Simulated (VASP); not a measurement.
# TmB3Au (P6_3/mmc) in VASP: notebook

Runs on TmB3Au. Level: PBE. Tasks: relaxation of shape and atoms at fixed volume, single point.

Program: VASP 6.6.1. These are calculated values, not measurements. Logs are shortened: lines on timing, memory, paths and dates and some standing lists are left out, and cuts for length are marked.

## Step 1: The cell of the first run

Symmetry: P6_3/mmc, No. 194, hexagonal system. Conventional cell: a = 5.163 Å, b = 5.163 Å, c = 5.553 Å, α = 90.00°, β = 90.00°, γ = 120.00°. Within 3.5 Å of Tm (site symmetry -6m2) lie 12 B at 2.63 to 2.94 Å and 6 Au at 3.29 Å. Within 2.2 Å of B (site symmetry mm2) lie 2 B at 1.69 Å. Au (site symmetry -3m) has 6 B at 2.44 Å and 2 Au at 2.78 Å and 6 Tm at 3.29 Å within 3.3 Å.

## Step 2: Relaxation of shape and atoms at fixed volume, PBE (12.82 Å³/atom)

The input, INCAR:

```
PREC     = Accurate       # precision mode
ENCUT    = 500            # plane-wave cutoff, eV
EDIFF    = 1E-7           # SCF threshold, eV
ISMEAR   = 0              # smearing method
SIGMA    = 0.1            # smearing width, eV
LREAL    = F              # projectors in reciprocal space
LASPH    = T              # aspherical terms in the spheres
NELM     = 200            # most SCF steps
ALGO     = Normal         # electronic algorithm
ISIF     = 4              # what is computed and relaxed
LWAVE    = F              # write WAVECAR
LCHARG   = F              # write CHGCAR
GGA      = PE             # functional
IBRION   = 2              # ionic algorithm
NSW      = 50             # ionic steps
EDIFFG   = -0.01          # ionic threshold
GGA_COMPAT= F            
NELMIN   = 4            
LMAXMIX  = 6              # l up to which the mixer works
```

The input, KPOINTS:

```
regular mesh
0
Gamma
  6 6 6
```

The input, POSCAR:

```
TmB3Au
1.0
    5.1628144580      0.0000000000      0.0000000000
   -2.5814072290      4.4711284757      0.0000000000
    0.0000000000      0.0000000000      5.5532986846
Tm B Au
2 6 2
Direct
    0.3333333333      0.6666666667      0.7500000000
    0.6666666667      0.3333333333      0.2500000000
    0.2241972637      0.7758027363      0.2500000000
    0.4483945274      0.2241972637      0.7500000000
    0.2241972637      0.4483945274      0.2500000000
    0.7758027363      0.2241972637      0.7500000000
    0.5516054726      0.7758027363      0.2500000000
    0.7758027363      0.5516054726      0.7500000000
    0.0000000000      0.0000000000      0.0000000000
    0.0000000000      0.0000000000      0.5000000000
```

Potentials or basis: VASP PAW PBE potentials, release 64 (Tm_3, B, Au), 4f in core.

On the command line:

```
cat potpaw_PBE.64/Tm_3/POTCAR potpaw_PBE.64/B/POTCAR potpaw_PBE.64/Au/POTCAR > POTCAR
mpirun -np 1 vasp_std > vasp.out
```

OUTCAR:

```text
PREC = Accurate
   ENCUT = 500
   EDIFF = 1E-7
   ISMEAR = 0
   LREAL = F
   LASPH = T
   NELM = 200
   ISIF = 4
   GGA = PE
   IBRION = 2
   NSW = 50
   EDIFFG = -0.01
   NELMIN = 4

 ion  position               nearest neighbor table
   1  0.333  0.667  0.750-   8 2.63   4 2.63   6 2.63   6 2.63   8 2.63   4 2.63   3 2.94   3 2.94
                             7 2.94   7 2.94   5 2.94   5 2.94  10 3.29   9 3.29   9 3.29  10 3.29
   2  0.667  0.333  0.250-   5 2.63   7 2.63   3 2.63   3 2.63   5 2.63   7 2.63   6 2.94   6 2.94
                             4 2.94   4 2.94   8 2.94   8 2.94  10 3.29   9 3.29   9 3.29  10 3.29
   3  0.224  0.776  0.250-   7 1.69   5 1.69   9 2.44  10 2.44   2 2.63   2 2.63   1 2.94   1 2.94

   4  0.448  0.224  0.750-   6 1.69   8 1.69   9 2.44  10 2.44   1 2.63   1 2.63   2 2.94   2 2.94

   5  0.224  0.448  0.250-   3 1.69   7 1.69   9 2.44  10 2.44   2 2.63   2 2.63   1 2.94   1 2.94

   6  0.776  0.224  0.750-   4 1.69   8 1.69   9 2.44  10 2.44   1 2.63   1 2.63   2 2.94   2 2.94

   7  0.552  0.776  0.250-   3 1.69   5 1.69   9 2.44  10 2.44   2 2.63   2 2.63   1 2.94   1 2.94

   8  0.776  0.552  0.750-   4 1.69   6 1.69   9 2.44  10 2.44   1 2.63   1 2.63   2 2.94   2 2.94

   9  0.000  0.000  0.000-   3 2.44   4 2.44   6 2.44   7 2.44   5 2.44   8 2.44  10 2.78  10 2.78
                             1 3.29   2 3.29   2 3.29   1 3.29   2 3.29   1 3.29
  10  0.000  0.000  0.500-   3 2.44   4 2.44   6 2.44   7 2.44   5 2.44   8 2.44   9 2.78   9 2.78
                             1 3.29   2 3.29   2 3.29   1 3.29   2 3.29   1 3.29

  LATTYP: Found a hexagonal cell.
 ALAT       =     5.1628144580
 C/A-ratio  =     1.0756339841

  Lattice vectors:

 A1 = (   5.1628144580,   0.0000000000,   0.0000000000)
 A2 = (  -2.5814072290,   4.4711284757,   0.0000000000)
 A3 = (   0.0000000000,   0.0000000000,   5.5532986846)

Analysis of symmetry for initial positions (statically):
=====================================================================
 Subroutine PRICEL returns:
 Original cell was already a primitive cell.

 Routine SETGRP: Setting up the symmetry group for a
 hexagonal supercell.

 Subroutine GETGRP returns: Found 24 space group operations
 (whereof 12 operations were pure point group operations)
 out of a pool of 24 trial point group operations.

The static configuration has the point symmetry D_3d.
 The point group associated with its full space group is D_6h.

Analysis of symmetry for dynamics (positions and initial velocities):
=====================================================================
 Subroutine PRICEL returns:
 Original cell was already a primitive cell.

 Routine SETGRP: Setting up the symmetry group for a
 hexagonal supercell.

 Subroutine GETGRP returns: Found 24 space group operations
 (whereof 12 operations were pure point group operations)
 out of a pool of 24 trial point group operations.

The dynamic configuration has the point symmetry D_3d.
 The point group associated with its full space group is D_6h.

 Subroutine INISYM returns: Found 24 space group operations
 (whereof 12 operations are pure point group operations),
 and found     1 'primitive' translations

----------------------------------------------------------------------------------------

                                     Primitive cell

  volume of cell :     128.1902

  direct lattice vectors                    reciprocal lattice vectors
     5.162814458  0.000000000  0.000000000     0.193692802  0.111828592  0.000000000
    -2.581407229  4.471128476  0.000000000     0.000000000  0.223657183  0.000000000
     0.000000000  0.000000000  5.553298685     0.000000000  0.000000000  0.180073152

  length of vectors
     5.162814458  5.162814458  5.553298685     0.223657183  0.223657183  0.180073152

  position of ions in fractional coordinates (direct lattice)
     0.333333333  0.666666667  0.750000000
     0.666666667  0.333333333  0.250000000
     0.224197264  0.775802736  0.250000000
     0.448394527  0.224197264  0.750000000
[... 51 lines left out ...]
   PSTRESS=    0.0 pullay stress
   NELECT =      58.0000    total number of electrons
   NUPDOWN=      -1.0000    fix difference up-down
   EMIN   =  10.00;   EMAX   =-10.00  energy-range for DOS
   EFERMI =   0.00;   METHOD = LEGACY
   ISMEAR =     0;   SIGMA  =   0.10  broadening in eV -4-tet -1-fermi 0-gaus
   EFERMI_NEDOS =   21; number of points for ismear=-14 and -15
   IALGO  =     38    algorithm
   IMIX   =      4    mixing-type and parameters
     AMIX     =   0.40;   BMIX     =  1.00
     AMIX_MAG =   1.60;   BMIX_MAG =  1.00
  volume/ion in A,a.u.               =      12.82        86.51
  Fermi-wavevector in a.u.,A,eV,Ry     =   1.256799  2.375006 21.491007  1.579544
  Thomas-Fermi vector in A             =   2.390490
   LORBIT       =      0    0 simple, 1 ext, 2 COOP (PROOUT), +10 PAW based schemes
   GGA     = PE    functional components
   LHFCALC =     F    Hartree Fock is set to
   AEXX    =    0.0000 exact exchange contribution
   IVDW    =     0    specifies the selected vdW correction
   LEPSILON=     F    determine dielectric tensor
   LRPA    =     F    only Hartree local field effects (RPA)
 conjugate gradient relaxation of ions
 non-spin polarized calculation
 Gauss-broadening in eV      SIGMA  =   0.10
  energy-cutoff  :      500.00
  volume of cell :      128.19
 maximum number of plane-waves:      3284
 NGX is ok and might be reduce to    40

--------------------------------------- Ionic step        1  -------------------------------------------

 number of electron      57.9999993 magnetization

 Free energy of the ion-electron system (eV)
  ---------------------------------------------------
  ext. energy  EPLUGINS =         0.00000000
  ---------------------------------------------------
  free energy    TOTEN  =       -57.70978183 eV

  energy without entropy =      -57.69797669  energy(sigma->0) =      -57.70387926

------------------------ aborting loop because EDIFF is reached ----------------------------------------

  FORCE on cell =-STRESS in cart. coord.  units (eV):
  Direction    XX          YY          ZZ          XY          YZ          ZX
  --------------------------------------------------------------------------------------
  -------------------------------------------------------------------------------------
  Total       -6.7501472     -6.7501472     -6.1377149      0.0000000     -0.0000000      0.0000000
  in kB      -84.3663242    -84.3663242    -76.7118739      0.0000000     -0.0000000      0.0000000
  external PRESSURE =     -81.8148408 kB  Pullay stress =       0.0000000 kB
[... 73 lines left out ...]
  energy  without entropy=      -57.6976324921  energy(sigma->0) =      -57.70390449

--------------------------------------- Ionic step        3  -------------------------------------------

 number of electron      57.9999994 magnetization

 Free energy of the ion-electron system (eV)
  ---------------------------------------------------
  ext. energy  EPLUGINS =         0.00000000
  ---------------------------------------------------
  free energy    TOTEN  =       -57.71306479 eV

  energy without entropy =      -57.70088558  energy(sigma->0) =      -57.70697519

 E-fermi :   6.0184     XC(G=0): -11.6294

 val. band max:        6.0154285563   @ k =   0.1667   0.1667   0.3333
 cond. band min:       6.0488531539   @ k =   0.1667   0.1667   0.3333
 fundamental gap:      0.0334245976
 Fermi energy:         6.0184025347

 k-point     1 :       0.0000    0.0000    0.0000
  band No.  band energies     occupation
      1     -18.8414      2.00000
      2     -18.7434      2.00000
      3     -18.7251      2.00000
      4     -18.7251      2.00000
      5     -18.6733      2.00000
      6     -18.6733      2.00000
[... 901 lines left out ...]
     34       9.2570      0.00000
     35      10.3628      0.00000

 [... further k-points ...]

------------------------ aborting loop because EDIFF is reached ----------------------------------------

  FORCE on cell =-STRESS in cart. coord.  units (eV):
  Direction    XX          YY          ZZ          XY          YZ          ZX
  --------------------------------------------------------------------------------------
  -------------------------------------------------------------------------------------
  Total       -6.2420123     -6.2420123     -6.3333707      0.0000000     -0.0000000      0.0000000
  in kB      -78.0154294    -78.0154294    -79.1572675      0.0000000     -0.0000000      0.0000000
  external PRESSURE =     -78.3960421 kB  Pullay stress =       0.0000000 kB
[... 25 lines left out ...]
  FREE ENERGIE OF THE ION-ELECTRON SYSTEM (eV)
  ---------------------------------------------------
  free  energy   TOTEN  =       -57.7130647892 eV

  energy  without entropy=      -57.7008855827  energy(sigma->0) =      -57.70697519

 reached required accuracy - stopping structural energy minimisation
```

Wall time 4.3 min (1 thread of Intel Xeon Platinum 8375C at 2.90GHz (Ice Lake), shared host); peak memory 0.32 GiB.

Results:

| Property | Result |
| --- | --- |
| Free energy | -57.7131 eV |
| Energy gained by relaxing | 0.3 meV/atom |
| Ionic steps | 3 |
| Pressure after relaxing | -7.8 GPa |
| Band gap on the k mesh | zero (bands 29 and 30 overlap by 2.11 eV) |

Forces in eV/Å, atoms in the order of the input:
```
Tm   0.000  0.000  0.000
Tm   0.000  0.000  0.000
B    0.002 -0.001  0.000
B    0.002  0.001  0.000
B    0.000  0.003  0.000
B   -0.002  0.001  0.000
B   -0.002 -0.001  0.000
B    0.000 -0.003  0.000
Au   0.000  0.000  0.000
Au   0.000  0.000  0.000
```

Stress tensor (GPa, compression positive):
```
-7.80  0.00  0.00
 0.00 -7.80  0.00
 0.00  0.00 -7.92
```

The path:
```tsv
step	energy change (eV)	largest force (eV/Å)	pressure (GPa)	volume (Å³)
1	0.0000	0.1982	-8.18	128.19
2	-0.0004	0.1852	-7.50	128.19
3	-0.0033	0.0028	-7.84	128.19
```

Final structure:
```
CELL_PARAMETERS angstrom
5.16018 0.00000 0.00000
-2.58009 4.46884 0.00000
0.00000 0.00000 5.55898
ATOMIC_POSITIONS crystal
Tm 0.33333 0.66667 0.75000
Tm 0.66667 0.33333 0.25000
B 0.22475 0.77525 0.25000
B 0.44950 0.22475 0.75000
B 0.22475 0.44950 0.25000
B 0.77525 0.22475 0.75000
B 0.55050 0.77525 0.25000
B 0.77525 0.55050 0.75000
Au 0.00000 0.00000 0.00000
Au 0.00000 0.00000 0.50000
```

Caveat: spin-orbit coupling is left out, which moves the levels of the heavy elements; the 4f electrons are frozen in the core, so they carry no moment and show no levels. Spin polarisation is off, so any magnetic state and its effect on volume and gap are missing.

## Step 3: Relaxation of shape and atoms at fixed volume, PBE (13.30 Å³/atom)

This run uses another cell than the first one, of 13.30 Å³/atom.

The input, INCAR:

```
  PREC = Accurate
  ENCUT = 500
  EDIFF = 1E-7
  ISMEAR = 0
  SIGMA = 0.1
  LREAL = False
  LASPH = True
  NELM = 200
  ALGO = Normal
  ISIF = 4
  LWAVE = False
  LCHARG = False
  GGA = PE
  IBRION = 2
  NSW = 50
  EDIFFG = -0.01
  GGA_COMPAT = False
  NELMIN = 4
  LMAXMIX = 6
```

The input, KPOINTS:

```
Automatic mesh
0
Gamma
  6 6 6
```

The input, POSCAR:

```
TmB3Au
1.0
    5.2186127832      0.0000000000      0.0000000000
   -2.6093063916      4.5194512427      0.0000000000
    0.0000000000      0.0000000000      5.6402809878
Tm B Au
2 6 2
Direct
    0.3333333333      0.6666666667      0.7500000000
    0.6666666667      0.3333333333      0.2500000000
    0.2247082722      0.7752917278      0.2500000000
    0.4494165445      0.2247082722      0.7500000000
    0.2247082722      0.4494165445      0.2500000000
    0.7752917278      0.2247082722      0.7500000000
    0.5505834555      0.7752917278      0.2500000000
    0.7752917278      0.5505834555      0.7500000000
    0.0000000000      0.0000000000      0.0000000000
    0.0000000000      0.0000000000      0.5000000000
```

Potentials or basis: VASP PAW PBE potentials, release 64 (Tm_3, B, Au), 4f in core.

On the command line:

```
cat potpaw_PBE.64/Tm_3/POTCAR potpaw_PBE.64/B/POTCAR potpaw_PBE.64/Au/POTCAR > POTCAR
mpirun -np 1 vasp_std > vasp.out
```

Run time: 5 min. Hardware: 1 thread of Intel Xeon Platinum 8375C at 2.90GHz (Ice Lake), shared host; peak memory 0.33 GiB.

It converged, with:

| Item | Value |
| --- | --- |
| Free energy | -57.4153 eV |
| Energy gained by relaxing | 0.7 meV/atom |
| Ionic steps | 3 |
| Pressure after relaxing | -11.8 GPa |
| Band gap on the k mesh | zero (bands 29 and 30 overlap by 2.01 eV) |

Step by step:
| step | energy change (eV) | largest force (eV/Å) | pressure (GPa) | volume (Å³) |
| --- | --- | --- | --- | --- |
| 1 | 0.0000 | 0.2724 | -12.37 | 133.03 |
| 2 | -0.0023 | 0.2338 | -11.39 | 133.03 |
| 3 | -0.0070 | 0.0009 | -11.85 | 133.03 |

Final structure:
```cif
data_structure
_symmetry_space_group_name_H-M 'P 1'
_symmetry_Int_Tables_number 1
_cell_length_a 5.2137
_cell_length_b 5.2137
_cell_length_c 5.6510
_cell_angle_alpha 90.000
_cell_angle_beta 90.000
_cell_angle_gamma 120.000
_cell_volume 133.03
loop_
_atom_site_label
_atom_site_type_symbol
_atom_site_fract_x
_atom_site_fract_y
_atom_site_fract_z
_atom_site_occupancy
Tm1 Tm 0.33333 0.66667 0.75000 1
Tm2 Tm 0.66667 0.33333 0.25000 1
B1 B 0.22551 0.77449 0.25000 1
B2 B 0.45102 0.22551 0.75000 1
B3 B 0.22551 0.45102 0.25000 1
B4 B 0.77449 0.22551 0.75000 1
B5 B 0.54898 0.77449 0.25000 1
B6 B 0.77449 0.54898 0.75000 1
Au1 Au 0.00000 0.00000 0.00000 1
Au2 Au 0.00000 0.00000 0.50000 1
```

Levels at points of the mesh, in eV from the Fermi level:
```
           k point  band 27  band 28  band 29  band 30  band 31  band 32
(0.00, 0.00, 0.00)    -1.22    -1.16     0.54     0.54     1.28     1.28
(0.50, 0.00, 0.00)    -1.53    -1.32    -0.97     0.25     1.50     2.65
(0.00, 0.00, 0.50)    -0.60    -0.60    -0.60    -0.60     3.31     3.31
(0.50, 0.00, 0.50)    -0.49    -0.49     0.10     0.10     2.25     2.25
```

Caveat: spin-orbit coupling is left out, which moves the levels of the heavy elements; the 4f electrons are frozen in the core, so they carry no moment and show no levels.

## Step 4: Single point, PBE

This run uses another cell than the first one, of 12.09 Å³/atom.

The input, INCAR:

```
SYSTEM = TmB3Au
ALGO = Normal
EDIFF = 1E-6
ENCUT = 520
GGA = PE
ISIF = 2
ISMEAR = 0
LASPH = .True.
LCHARG = .False.
LREAL = .False.
LWAVE = .False.
NBANDS = 54
NELM = 100
PREC = Accurate
SIGMA = 0.1
```

The input, KPOINTS:

```
k-points
0
Gamma
  6 6 6
  0 0 0
```

The input, POSCAR:

```
TmB3Au
1.0
    5.0706466155      0.0000000000      0.0000000000
   -2.5353233077      4.3913087826      0.0000000000
    0.0000000000      0.0000000000      5.4311464451
Tm B Au
2 6 2
Direct
    0.3333333333      0.6666666667      0.7500000000
    0.6666666667      0.3333333333      0.2500000000
    0.2237067775      0.7762932225      0.2500000000
    0.4474135551      0.2237067775      0.7500000000
    0.2237067775      0.4474135551      0.2500000000
    0.7762932225      0.2237067775      0.7500000000
    0.5525864449      0.7762932225      0.2500000000
    0.7762932225      0.5525864449      0.7500000000
    0.0000000000      0.0000000000      0.0000000000
    0.0000000000      0.0000000000      0.5000000000
```

Potentials or basis: VASP PAW PBE potentials, release 64 (Tm, B, Au).

On the command line:

```
cat potpaw_PBE.64/Tm/POTCAR potpaw_PBE.64/B/POTCAR potpaw_PBE.64/Au/POTCAR > POTCAR
mpirun -np 1 vasp_std > vasp.out
```

Wall time 23 min (1 thread of Oxide Virtual Turin-like, shared host); peak memory 0.33 GiB.

It converged, with:

* Free energy: -55.2205 eV
* Pressure: 0.9 GPa
* Largest force: 0.090 eV/Å
* Band gap on the k mesh: zero (bands 43 and 44 overlap by 0.29 eV)

Forces in eV/Å, atoms in the order of the input:
```
Tm   0.000  0.000  0.000
Tm   0.000  0.000  0.000
B    0.078 -0.045  0.000
B    0.078  0.045  0.000
B    0.000  0.090  0.000
B   -0.078  0.045  0.000
B   -0.078 -0.045  0.000
B    0.000 -0.090  0.000
Au   0.000  0.000  0.000
Au   0.000  0.000  0.000
```

Stress tensor (GPa, compression positive):
```
1.15 0.00 0.00
0.00 1.15 0.00
0.00 0.00 0.38
```

Levels at points of the mesh, in eV from the Fermi level:
| k point | band 39 | band 40 | band 41 | band 42 | band 43 | band 44 | band 45 | band 46 | band 47 | band 48 |
| --- | --- | --- | --- | --- | --- | --- | --- | --- | --- | --- |
| (0.00, 0.00, 0.00) | -0.22 | -0.21 | -0.20 | 0.09 | 0.09 | 0.22 | 1.01 | 1.01 | 1.97 | 1.97 |
| (0.50, 0.00, 0.00) | -0.17 | -0.17 | -0.17 | -0.15 | -0.09 | -0.04 | 0.00 | 1.01 | 2.25 | 3.51 |
| (0.00, 0.00, 0.50) | -0.21 | -0.21 | -0.16 | -0.16 | 0.13 | 0.13 | 0.13 | 0.13 | 4.32 | 4.32 |
| (0.50, 0.00, 0.50) | -0.16 | -0.16 | -0.15 | -0.15 | 0.21 | 0.21 | 0.62 | 0.62 | 2.87 | 2.87 |

Caveat: spin-orbit coupling is left out, which moves the levels of the heavy elements; semilocal functionals describe open f shells poorly, which spoils levels, moments and volumes. Spin polarisation is off, so any magnetic state and its effect on volume and gap are missing.

## Step 5: Summary

```csv
task,potentials or basis,cell,cutoff (eV),gap on the mesh (eV),pressure (GPa)
relaxation of shape and atoms at fixed volume,"VASP PAW PBE potentials, release 64 (Tm_3, B, Au), 4f in core","relaxed from a = 5.163, b = 5.163, c = 5.553 Å, angles 90.0, 90.0, 120.0°, 10 atoms, atomic positions A",500,none,-7.8
relaxation of shape and atoms at fixed volume,"VASP PAW PBE potentials, release 64 (Tm_3, B, Au), 4f in core","relaxed from a = 5.219, b = 5.219, c = 5.640 Å, angles 90.0, 90.0, 120.0°, 10 atoms, atomic positions B",500,none,-11.8
single point,"VASP PAW PBE potentials, release 64 (Tm, B, Au)","a = 5.071, b = 5.071, c = 5.431 Å, angles 90.0, 90.0, 120.0°, 10 atoms, atomic positions C",520,none,0.9
```

Alike in all rows: level PBE; no spin polarisation; k mesh 6 × 6 × 6; smearing gaussian 0.1 eV.

Caveats: spin-orbit coupling is left out, which moves the levels of the heavy elements; the 4f electrons are frozen in the core, so they carry no moment and show no levels (at least some runs); semilocal functionals describe open f shells poorly, which spoils levels, moments and volumes (at least some runs).

Total energies depend on the potentials used, so only differences within one code and one set of settings carry meaning.

The gap in the log of VASP goes by the Fermi energy; the results here count the filled bands.